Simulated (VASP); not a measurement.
Set up this calculation in VASP 6.6.1, as the native input.

```
Task                   : relaxation of the atoms
Functional             : r2SCAN
Potentials or basis    : VASP PAW PBE potentials, release 64 (Zr_sv, O)
Cutoff                 : 520 eV
k mesh                 : 7 × 7 × 7
Occupations            : fermi-dirac, width 0.1 eV
Spin                   : no spin polarisation
Dipole correction      : no
Further INCAR settings : ALGO = Normal; EDIFF = 1e-06; IBRION = 2; EDIFFG = -0.01; NSW = 50
```

Crystal: Zr3O.

```
CELL_PARAMETERS angstrom
5.68915 0.00000 0.00000
-2.84457 4.92695 0.00000
0.00000 0.00000 5.23458
ATOMIC_POSITIONS crystal
Zr 0.34050 0.00000 0.00000
Zr 0.34050 0.34050 0.50000
Zr 0.00000 0.34050 0.00000
Zr 0.65950 0.00000 0.50000
Zr 0.65950 0.65950 0.00000
Zr 0.00000 0.65950 0.50000
O 0.33333 0.66667 0.25000
O 0.66667 0.33333 0.75000
```

The input as run:

POSCAR

```
Zr3O
1.0
    5.6891467000      0.0000000000      0.0000000000
   -2.8445733500      4.9269455700      0.0000000000
    0.0000000000      0.0000000000      5.2345787600
Zr O
6 2
Direct
    0.3404985600      0.0000000000      0.0000000000
    0.3404985600      0.3404985600      0.5000000000
    0.0000000000      0.3404985600      0.0000000000
    0.6595014400      0.0000000000      0.5000000000
    0.6595014400      0.6595014400      0.0000000000
    0.0000000000      0.6595014400      0.5000000000
    0.3333333300      0.6666666700      0.2500000000
    0.6666666700      0.3333333300      0.7500000000
```

INCAR.step1

```
SYSTEM = Zr3O
PREC     = Accurate       ! precision mode
ENCUT    = 520            ! plane-wave cutoff, eV
ISMEAR   = -1             ! smearing method
SIGMA    = 0.1            ! smearing width, eV
LREAL    = .FALSE.        ! projectors in reciprocal space
LASPH    = .TRUE.         ! aspherical terms in the spheres
NELM     = 100            ! most SCF steps
GGA      = PE             ! functional
ALGO     = Normal         ! electronic algorithm
EDIFF    = 1E-4           ! SCF threshold, eV
LWAVE    = .TRUE.         ! write WAVECAR
LCHARG   = .FALSE.        ! write CHGCAR
KPAR     = 4
```

INCAR.step2

```
SYSTEM = Zr3O
PREC     = Accurate       ! precision mode
ENCUT    = 520            ! plane-wave cutoff, eV
EDIFF    = 1E-6           ! SCF threshold, eV
ISMEAR   = -1             ! smearing method
SIGMA    = 0.1            ! smearing width, eV
LREAL    = .FALSE.        ! projectors in reciprocal space
LASPH    = .TRUE.         ! aspherical terms in the spheres
NELM     = 100            ! most SCF steps
ALGO     = Normal         ! electronic algorithm
ISIF     = 2              ! what is computed and relaxed
LWAVE    = .FALSE.        ! write WAVECAR
LCHARG   = .FALSE.        ! write CHGCAR
METAGGA  = R2SCAN         ! meta-GGA
LMIXTAU  = .TRUE.       
IBRION   = 2              ! ionic algorithm
NSW      = 50             ! ionic steps
EDIFFG   = -0.01          ! ionic threshold
ISTART   = 1            
KPAR     = 4
```

KPOINTS

```
regular mesh
0
G
  7 7 7
  0 0 0
```

Potentials or basis: VASP PAW PBE potentials, release 64 (Zr_sv, O).

Launch:

```bash
$ cat potpaw_PBE.64/Zr_sv/POTCAR potpaw_PBE.64/O/POTCAR > POTCAR
$ cp INCAR.step1 INCAR
$ mpirun -np 4 vasp_std > vasp.out
$ cp INCAR.step2 INCAR
$ mpirun -np 4 vasp_std > vasp.out
```

It gave:

- Energy gained by relaxing: 0.1 meV/atom
- Ionic steps: 3
- Pressure after relaxing: -2.6 GPa
- Band gap on the k mesh: zero (bands 42 and 43 overlap by 0.78 eV)

Caveat: the PAW data sets were made with another functional, which shifts forces and pressure a little.

It took 3.3 min on 4 MPI ranks on Intel(R) Xeon(R) 6975P-C (Granite Rapids) (shared host), peak memory 0.38 GiB a rank.
